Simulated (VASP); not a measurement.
# Zn (P6/mmm) in VASP: notebook

The runs below take Zn through single point, with PBEsol.

Everything below comes from runs of VASP 6.6.1. Logs are shortened: lines on timing, memory, paths and dates and some standing lists are left out, and cuts for length are marked.

## Step 1: The cell of the first run

Symmetry: P6/mmm, No. 191, hexagonal system. The conventional cell has a = 4.232 Å, b = 4.232 Å, c = 2.582 Å, α = 90.00°, β = 90.00°, γ = 120.00°. Zn (site symmetry 6/mmm) has 14 Zn at 2.58 to 2.76 Å within 3.4 Å. Zn (site symmetry -6m2) has 11 Zn at 2.44 to 2.76 Å within 3.2 Å.

This isn't the form of Zn at room conditions, which is hcp.

## Step 2: Single point, PBEsol (13.35 Å³/atom)

The input, INCAR:

```
SYSTEM = Zn
  PREC = Accurate
  ENCUT = 520
  EDIFF = 1E-6
  ISMEAR = -1
  SIGMA = 0.1
  LREAL = .FALSE.
  LASPH = .TRUE.
  NELM = 80
  ALGO = Normal
  ISIF = 2
  LWAVE = .FALSE.
  LCHARG = .FALSE.
  GGA = PS
  NBANDS = 25
```

The input, KPOINTS:

```
Automatic mesh
0
G
  10 10 13
  0 0 0
```

The input, POSCAR:

```
Zn
1.0
    4.2324724053      0.0000000000      0.0000000000
   -2.1162362026      3.6654286238      0.0000000000
    0.0000000000      0.0000000000      2.5815095216
Zn
3
Direct
    1.0000000000      0.0000000000      1.0000000000
    0.3333333333      0.6666666667      0.5000000000
    0.6666666667      0.3333333333      0.5000000000
```

Potentials or basis: VASP PAW PBE potentials, release 64 (Zn).

The run is started by

```console
$ cat potpaw_PBE.64/Zn/POTCAR > POTCAR
$ mpirun -np 1 vasp_std > vasp.out
```

OUTCAR:

```text
SYSTEM = Zn
   PREC = Accurate
   ENCUT = 520
   EDIFF = 1E-6
   ISMEAR = -1
   LREAL = .FALSE.
   LASPH = .TRUE.
   NELM = 80
   ISIF = 2
   GGA = PS

 ion  position               nearest neighbor table
   1  0.000  0.000  0.000-   2 2.76   3 2.76   2 2.76   3 2.76   2 2.76   2 2.76   3 2.76   3 2.76
                             3 2.76   3 2.76   2 2.76   2 2.76
   2  0.333  0.667  0.500-   3 2.44   3 2.44   3 2.44   1 2.76   1 2.76   1 2.76   1 2.76   1 2.76
                             1 2.76
   3  0.667  0.333  0.500-   2 2.44   2 2.44   2 2.44   1 2.76   1 2.76   1 2.76   1 2.76   1 2.76
                             1 2.76

  LATTYP: Found a hexagonal cell.
 ALAT       =     4.2324724053
 C/A-ratio  =     0.6099294394

  Lattice vectors:

 A1 = (   4.2324724053,   0.0000000000,   0.0000000000)
 A2 = (  -2.1162362026,   3.6654286238,   0.0000000000)
 A3 = (   0.0000000000,   0.0000000000,   2.5815095216)

Analysis of symmetry for initial positions (statically):
=====================================================================
 Subroutine PRICEL returns:
 Original cell was already a primitive cell.

 Routine SETGRP: Setting up the symmetry group for a
 hexagonal supercell.

 Subroutine GETGRP returns: Found 24 space group operations
 (whereof 24 operations were pure point group operations)
 out of a pool of 24 trial point group operations.

The static configuration has the point symmetry D_6h.

Analysis of symmetry for dynamics (positions and initial velocities):
=====================================================================
 Subroutine PRICEL returns:
 Original cell was already a primitive cell.

 Routine SETGRP: Setting up the symmetry group for a
 hexagonal supercell.

 Subroutine GETGRP returns: Found 24 space group operations
 (whereof 24 operations were pure point group operations)
 out of a pool of 24 trial point group operations.

The dynamic configuration has the point symmetry D_6h.

 Subroutine INISYM returns: Found 24 space group operations
 (whereof 24 operations are pure point group operations),
 and found     1 'primitive' translations

----------------------------------------------------------------------------------------

                                     Primitive cell

  volume of cell :      40.0491

  direct lattice vectors                    reciprocal lattice vectors
     4.232472405  0.000000000  0.000000000     0.236268522  0.136409695  0.000000000
    -2.116236203  3.665428624  0.000000000     0.000000000  0.272819390  0.000000000
     0.000000000  0.000000000  2.581509522     0.000000000  0.000000000  0.387370254

  length of vectors
     4.232472405  4.232472405  2.581509522     0.272819390  0.272819390  0.387370254

  position of ions in fractional coordinates (direct lattice)
     0.000000000  0.000000000  0.000000000
     0.333333333  0.666666667  0.500000000
     0.666666667  0.333333333  0.500000000

  ion indices of the primitive-cell ions
   primitive index   ion index
                 1           1
                 2           2
                 3           3

----------------------------------------------------------------------------------------

 KPOINTS: Automatic mesh

Automatic generation of k-mesh.
 Grid dimensions read from file:
 generate k-points for:   10   10   13

 Generating k-lattice:

  Cartesian coordinates                     Fractional coordinates (reciprocal lattice)
     0.023626852  0.013640969  0.000000000     0.100000000  0.000000000  0.000000000
     0.000000000  0.027281939  0.000000000     0.000000000  0.100000000  0.000000000
     0.000000000  0.000000000  0.029797712     0.000000000  0.000000000  0.076923077

  Length of vectors
     0.027281939  0.027281939  0.029797712

  Shift w.r.t. Gamma in fractional coordinates (k-lattice)
     0.000000000  0.000000000  0.000000000

 Subroutine IBZKPT returns following result:
 ===========================================

 Found     98 irreducible k-points:

 Following reciprocal coordinates:
            Coordinates               Weight
  0.000000  0.000000  0.000000      1.000000
  0.100000 -0.000000  0.000000      6.000000
  0.200000 -0.000000  0.000000      6.000000
  0.300000 -0.000000  0.000000      6.000000
  0.400000 -0.000000  0.000000      6.000000
  0.500000  0.000000  0.000000      3.000000
[... 16 lines left out ...]
  0.300000  0.100000  0.076923     24.000000
  0.400000  0.100000  0.076923     24.000000
 [... further k-points ...]
   k-points           NKPTS =     98   k-points in BZ     NKDIM =     98   number of bands    NBANDS=     25
   number of dos      NEDOS =    301   number of ions     NIONS =      3
   total plane-waves  NPLWV =  20480
   dimension x,y,z NGX =    32 NGY =   32 NGZ =   20
   dimension x,y,z NGXF=    64 NGYF=   64 NGZF=   40
   ions per type =               3
   NGX,Y,Z   is equivalent  to a cutoff of  12.57, 12.57, 12.88 a.u.
   NGXF,Y,Z  is equivalent  to a cutoff of  25.14, 25.14, 25.76 a.u.
 SYSTEM =  Zn
   PREC   = accura    normal or accurate (medium, high low for compatibility)
   ISTART =      0    job   : 0-new  1-cont  2-samecut
   ICHARG =      2    charge: 1-file 2-atom 10-const
   ISPIN  =      1    spin polarized calculation?
   LNONCOLLINEAR =      F non collinear calculations
   LSORBIT =      F    spin-orbit coupling
   LASPH  =      T    aspherical Exc in radial PAW
   ENCUT  =  520.0 eV  38.22 Ry    6.18 a.u.   7.87  7.87  4.80*2*pi/ulx,y,z
   NELM   =     80;   NELMIN=  2; NELMDL= -5     # of ELM steps
   EDIFF  = 0.1E-05   stopping-criterion for ELM
   LREAL  =      F    real-space projection
   EDIFFG = 0.1E-04   stopping-criterion for IOM
   NSW    =      0    number of steps for IOM
   IBRION =     -1    ionic relax: 0-MD 1-quasi-New 2-CG
   NFREE  =      0    steps in history (QN), initial steepest desc. (CG)
   ISIF   =      2    stress and relaxation
   ISYM   =      2    0-nonsym 1-usesym 2-fastsym
   POTIM  = 0.5000    time-step for ionic-motion
   TEBEG  =    0.0;   TEEND  =   0.0 temperature during run
   PSTRESS=    0.0 pullay stress
   NELECT =      36.0000    total number of electrons
   NUPDOWN=      -1.0000    fix difference up-down
   EMIN   =  10.00;   EMAX   =-10.00  energy-range for DOS
   EFERMI =   0.00;   METHOD = LEGACY
   ISMEAR =    -1;   SIGMA  =   0.10  broadening in eV -4-tet -1-fermi 0-gaus
   EFERMI_NEDOS =   21; number of points for ismear=-14 and -15
   IALGO  =     38    algorithm
   IMIX   =      4    mixing-type and parameters
     AMIX     =   0.40;   BMIX     =  1.00
     AMIX_MAG =   1.60;   BMIX_MAG =  1.00
  volume/ion in A,a.u.               =      13.35        90.09
  Fermi-wavevector in a.u.,A,eV,Ry     =   1.579955  2.985682 33.963660  2.496259
  Thomas-Fermi vector in A             =   2.680256
   LORBIT       =      0    0 simple, 1 ext, 2 COOP (PROOUT), +10 PAW based schemes
   GGA     = PS    functional components
   LHFCALC =     F    Hartree Fock is set to
   AEXX    =    0.0000 exact exchange contribution
   IVDW    =     0    specifies the selected vdW correction
   LEPSILON=     F    determine dielectric tensor
   LRPA    =     F    only Hartree local field effects (RPA)
 non-spin polarized calculation
  energy-cutoff  :      520.00
  volume of cell :       40.05
 maximum number of plane-waves:      1095
 NGX is ok and might be reduce to    32

 number of electron      35.9999974 magnetization

 Free energy of the ion-electron system (eV)
  ---------------------------------------------------
  ext. energy  EPLUGINS =         0.00000000
  ---------------------------------------------------
  free energy    TOTEN  =        -4.35756050 eV

  energy without entropy =       -4.33140636  energy(sigma->0) =       -4.34448343

 E-fermi :   4.1473     XC(G=0): -12.4104

 val. band max:        4.1117551249   @ k =   0.4000  -0.0000   0.2308
 cond. band min:       4.1842342987   @ k =   0.4000  -0.0000   0.3846
 fundamental gap:      0.0724791738
 Fermi energy:         4.1472746771

 k-point     1 :       0.0000    0.0000    0.0000
  band No.  band energies     occupation
      1      -7.5753      2.00000
      2      -4.9486      2.00000
      3      -4.3119      2.00000
      4      -4.2640      2.00000
      5      -4.2640      2.00000
      6      -4.2135      2.00000
[... 17 lines left out ...]
     24      18.9334      0.00000
     25      25.5242      0.00000

 k-point     2 :       0.1000   -0.0000    0.0000
  band No.  band energies     occupation
      1      -7.4587      2.00000
      2      -4.9329      2.00000
      3      -4.4329      2.00000
      4      -4.3631      2.00000
      5      -4.3328      2.00000
      6      -4.2338      2.00000
[... 17 lines left out ...]
     24      18.9925      0.00000
     25      23.7018      0.00000

 k-point     3 :       0.2000   -0.0000    0.0000
  band No.  band energies     occupation
      1      -7.1138      2.00000
      2      -4.8981      2.00000
      3      -4.6409      2.00000
      4      -4.4425      2.00000
      5      -4.4004      2.00000
      6      -4.2645      2.00000
[... 17 lines left out ...]
     24      19.1502      0.00000
     25      20.9449      0.00000

 k-point     4 :       0.3000   -0.0000    0.0000
  band No.  band energies     occupation
      1      -6.5612      2.00000
      2      -4.9338      2.00000
      3      -4.7343      2.00000
      4      -4.4893      2.00000
      5      -4.4761      2.00000
      6      -4.3214      2.00000
[... 17 lines left out ...]
     24      18.2720      0.00000
     25      18.2991      0.00000

 k-point     5 :       0.4000   -0.0000    0.0000
  band No.  band energies     occupation
      1      -5.8596      2.00000
      2      -5.0445      2.00000
      3      -4.7481      2.00000
      4      -4.5772      2.00000
      5      -4.4797      2.00000
      6      -4.4105      2.00000
[... 17 lines left out ...]
     24      15.8299      0.00000
     25      16.6535      0.00000

 k-point     6 :       0.5000    0.0000    0.0000
  band No.  band energies     occupation
      1      -5.2651      2.00000
      2      -5.0991      2.00000
      3      -5.0252      2.00000
      4      -4.5166      2.00000
      5      -4.5161      2.00000
      6      -4.4764      2.00000
[... 17 lines left out ...]
     24      16.9674      0.00000
     25      17.8569      0.00000
[... 393 lines left out ...]
 k-point    21 :       0.1000    0.1000    0.0769
  band No.  band energies     occupation
      1      -7.0935      2.00000
      2      -4.8513      2.00000
      3      -4.5465      2.00000
      4      -4.5192      2.00000
      5      -4.3032      2.00000
      6      -4.2052      2.00000
[... 17 lines left out ...]
     24      20.8524      0.00000
     25      21.1703      0.00000

 k-point    22 :       0.2000    0.1000    0.0769
  band No.  band energies     occupation
      1      -6.6490      2.00000
      2      -4.8391      2.00000
      3      -4.6888      2.00000
      4      -4.5906      2.00000
      5      -4.3566      2.00000
      6      -4.2330      2.00000
[... 17 lines left out ...]
     24      18.2608      0.00000
     25      19.4502      0.00000

 k-point    23 :       0.3000    0.1000    0.0769
  band No.  band energies     occupation
      1      -6.0310      2.00000
      2      -4.9496      2.00000
      3      -4.6980      2.00000
      4      -4.6124      2.00000
      5      -4.4116      2.00000
      6      -4.2972      2.00000
[... 17 lines left out ...]
     24      15.6785      0.00000
     25      17.9326      0.00000

 k-point    24 :       0.4000    0.1000    0.0769
  band No.  band energies     occupation
      1      -5.3731      2.00000
      2      -5.0290      2.00000
      3      -4.8405      2.00000
      4      -4.5382      2.00000
      5      -4.4591      2.00000
      6      -4.3854      2.00000
[... 17 lines left out ...]
     24      16.1369      0.00000
     25      16.4015      0.00000

 [... further k-points ...]

------------------------ aborting loop because EDIFF is reached ----------------------------------------

  FORCE on cell =-STRESS in cart. coord.  units (eV):
  Direction    XX          YY          ZZ          XY          YZ          ZX
  --------------------------------------------------------------------------------------
  -------------------------------------------------------------------------------------
  Total        2.2066151      2.2066151      2.2450964      0.0000000      0.0000000      0.0000000
  in kB       88.2763829     88.2763829     89.8158418      0.0000000      0.0000000      0.0000000
  external PRESSURE =      88.7895359 kB  Pullay stress =       0.0000000 kB

 VOLUME and BASIS-vectors are now :
 -----------------------------------------------------------------------------
  energy-cutoff  :      520.00
  volume of cell :       40.05
      direct lattice vectors                 reciprocal lattice vectors
     4.232472405  0.000000000  0.000000000     0.236268522  0.136409695  0.000000000
    -2.116236203  3.665428624  0.000000000     0.000000000  0.272819390  0.000000000
     0.000000000  0.000000000  2.581509522     0.000000000  0.000000000  0.387370254

 POSITION                                       TOTAL-FORCE (eV/Angst)
 -----------------------------------------------------------------------------------
      0.00000      0.00000      0.00000        -0.000000     -0.000000      0.000000
     -0.00000      2.44362      1.29075        -0.000000     -0.000000     -0.000000
      2.11624      1.22181      1.29075         0.000000      0.000000      0.000000
 -----------------------------------------------------------------------------------
    total drift:                               -0.000000      0.000000     -0.000000

  FREE ENERGIE OF THE ION-ELECTRON SYSTEM (eV)
  ---------------------------------------------------
  free  energy   TOTEN  =        -4.3575605025 eV

  energy  without entropy=       -4.3314063571  energy(sigma->0) =       -4.34448343
```

Wall time 51 s (1 thread of Intel Xeon 8481C, shared host); peak memory 0.21 GiB.

What came out:

```yaml
Free_energy: -4.3576 eV
Pressure: 8.9 GPa
Band_gap_on_the_k_mesh: zero (bands 18 and 19 overlap by 5.17 eV)
```

Stress tensor (GPa, compression positive):
```
8.83 0.00 0.00
0.00 8.83 0.00
0.00 0.00 8.98
```

Caveat: the cell stands under pressure; the PAW data sets were made with another functional, which shifts forces and pressure a little.

## Step 3: Single point, PBEsol (13.93 Å³/atom)

This run uses another cell than the first one, of 13.93 Å³/atom.

The input, INCAR:

```
SYSTEM = Zn
ALGO = Normal ; EDIFF = 1E-6
ENCUT = 520 ; GGA = PS
ISIF = 2 ; ISMEAR = -1
LASPH = .TRUE. ; LCHARG = .FALSE.
LREAL = .FALSE. ; LWAVE = .FALSE.
NBANDS = 25 ; NELM = 100
PREC = Accurate ; SIGMA = 0.1
```

The input, KPOINTS:

```
k-points
0
G
  10 10 13
  0 0 0
```

The input, POSCAR:

```
Zn
1.0
    4.2929444669      0.0000000000      0.0000000000
   -2.1464722334      3.7177989654      0.0000000000
    0.0000000000      0.0000000000      2.6183932123
Zn
3
Direct
    1.0000000000      0.0000000000      1.0000000000
    0.3333333333      0.6666666667      0.5000000000
    0.6666666667      0.3333333333      0.5000000000
```

Potentials or basis: VASP PAW PBE potentials, release 64 (Zn).

The run is started by

```console
$ cat potpaw_PBE.64/Zn/POTCAR > POTCAR
$ mpirun -np 1 vasp_std > vasp.out
```

Wall time 52 s (1 thread of Intel Xeon 8481C, shared host); peak memory 0.21 GiB.

It converged, with:

```
Free energy            : -4.4269 eV
Pressure               : 4.1 GPa
Band gap on the k mesh : zero (bands 18 and 19 overlap by 5.16 eV)
```

Stress tensor (GPa, compression positive):
```
3.99 0.00 0.00
0.00 3.99 0.00
0.00 0.00 4.38
```

Levels at points of the mesh, in eV from the Fermi level:
```tsv
k point	band 14	band 15	band 16	band 17	band 18	band 19	band 20	band 21	band 22	band 23
(0.00, 0.00, 0.00)	-7.70	-7.25	-7.25	0.59	0.59	0.64	0.64	1.21	1.38	10.00
(0.50, 0.00, 0.00)	-7.37	-7.21	-7.19	-6.95	-3.20	-0.90	8.97	9.05	9.20	9.22
```

Caveat: the cell stands under pressure; the PAW data sets were made with another functional, which shifts forces and pressure a little.

## Step 4: Single point, PBEsol (14.51 Å³/atom)

This run uses another cell than the first one, of 14.51 Å³/atom.

The input, INCAR:

```
SYSTEM = Zn
ALGO = Normal ; EDIFF = 1E-7
ENCUT = 520 ; GGA = PS
ISIF = 2 ; ISMEAR = -1
LASPH = .True. ; LCHARG = .False.
LREAL = .False. ; LWAVE = .False.
NBANDS = 25 ; NELM = 60
PREC = Accurate ; SIGMA = 0.1
```

The input, KPOINTS:

```
k-points
0
Gamma
  10 10 13
  0 0 0
```

The input, POSCAR:

```
Zn
1.0
    4.3517592339      0.0000000000      0.0000000000
   -2.1758796170      3.7687340477      0.0000000000
    0.0000000000      0.0000000000      2.6542660702
Zn
3
Direct
    1.0000000000      0.0000000000      1.0000000000
    0.3333333333      0.6666666667      0.5000000000
    0.6666666667      0.3333333333      0.5000000000
```

Potentials or basis: VASP PAW PBE potentials, release 64 (Zn).

The run is started by

```console
$ cat potpaw_PBE.64/Zn/POTCAR > POTCAR
$ mpirun -np 1 vasp_std > vasp.out
```

OUTCAR:

```text
SYSTEM = Zn
   EDIFF = 1E-7
   ENCUT = 520
   GGA = PS
   ISIF = 2
   ISMEAR = -1
   LASPH = .True.
   LREAL = .False.
   NELM = 60
   PREC = Accurate

 ion  position               nearest neighbor table
   1  0.000  0.000  0.000-   2 2.84   3 2.84   2 2.84   3 2.84   3 2.84   3 2.84   2 2.84   2 2.84
                             3 2.84   3 2.84   2 2.84   2 2.84
   2  0.333  0.667  0.500-   3 2.51   3 2.51   3 2.51   1 2.84   1 2.84   1 2.84   1 2.84   1 2.84
                             1 2.84
   3  0.667  0.333  0.500-   2 2.51   2 2.51   2 2.51   1 2.84   1 2.84   1 2.84   1 2.84   1 2.84
                             1 2.84

  LATTYP: Found a hexagonal cell.
[... 869 lines left out ...]
  --------------------------------------------------------------------------------------
  -------------------------------------------------------------------------------------
  Total        0.0367462      0.0367462      0.1918556     -0.0000000     -0.0000000      0.0000000
  in kB        1.3524413      1.3524413      7.0612274     -0.0000000     -0.0000000      0.0000000
  external PRESSURE =       3.2553700 kB  Pullay stress =       0.0000000 kB

 VOLUME and BASIS-vectors are now :
 -----------------------------------------------------------------------------
  energy-cutoff  :      520.00
  volume of cell :       43.53
      direct lattice vectors                 reciprocal lattice vectors
     4.351759234  0.000000000  0.000000000     0.229792125  0.132670545  0.000000000
    -2.175879617  3.768734048  0.000000000     0.000000000  0.265341090  0.000000000
     0.000000000  0.000000000  2.654266070     0.000000000  0.000000000  0.376751981

 POSITION                                       TOTAL-FORCE (eV/Angst)
 -----------------------------------------------------------------------------------
      0.00000      0.00000      0.00000        -0.000000      0.000000      0.000000
     -0.00000      2.51249      1.32713        -0.000000      0.000000      0.000000
      2.17588      1.25624      1.32713         0.000000      0.000000      0.000000
 -----------------------------------------------------------------------------------
    total drift:                               -0.000000      0.000000     -0.000000

  FREE ENERGIE OF THE ION-ELECTRON SYSTEM (eV)
  ---------------------------------------------------
  free  energy   TOTEN  =        -4.4499827824 eV

  energy  without entropy=       -4.4196714420  energy(sigma->0) =       -4.43482711
```

stdout:

```text
POSCAR found type information on POSCAR Zn
 POSCAR found :  1 types and       3 ions
 scaLAPACK will be used
 -----------------------------------------------------------------------------
|                                                                             |
|                                                                             |
|     You enforced a specific xc type in the INCAR file but a different       |
|     I HOPE YOU KNOW WHAT YOU ARE DOING!                                     |
|                                                                             |
 -----------------------------------------------------------------------------

 LDA part: xc-table for (Slater+PW92), standard interpolation
 POSCAR, INCAR and KPOINTS ok, starting setup
 FFT: planning ... GRIDC
 FFT: planning ... GRID_SOFT
 FFT: planning ... GRID
 WAVECAR not read
 entering main loop
```

Wall time 57 s (1 thread of Intel Xeon 8481C, shared host); peak memory 0.21 GiB.

Results:

| Item | Value |
| --- | --- |
| Free energy | -4.4500 eV |
| Pressure | 0.3 GPa |
| Band gap on the k mesh | zero (bands 18 and 19 overlap by 5.15 eV) |

Caveat: the PAW data sets were made with another functional, which shifts forces and pressure a little.

(Continued in part 2 of 2.)

The gap in the log of VASP goes by the Fermi energy; the results here count the filled bands.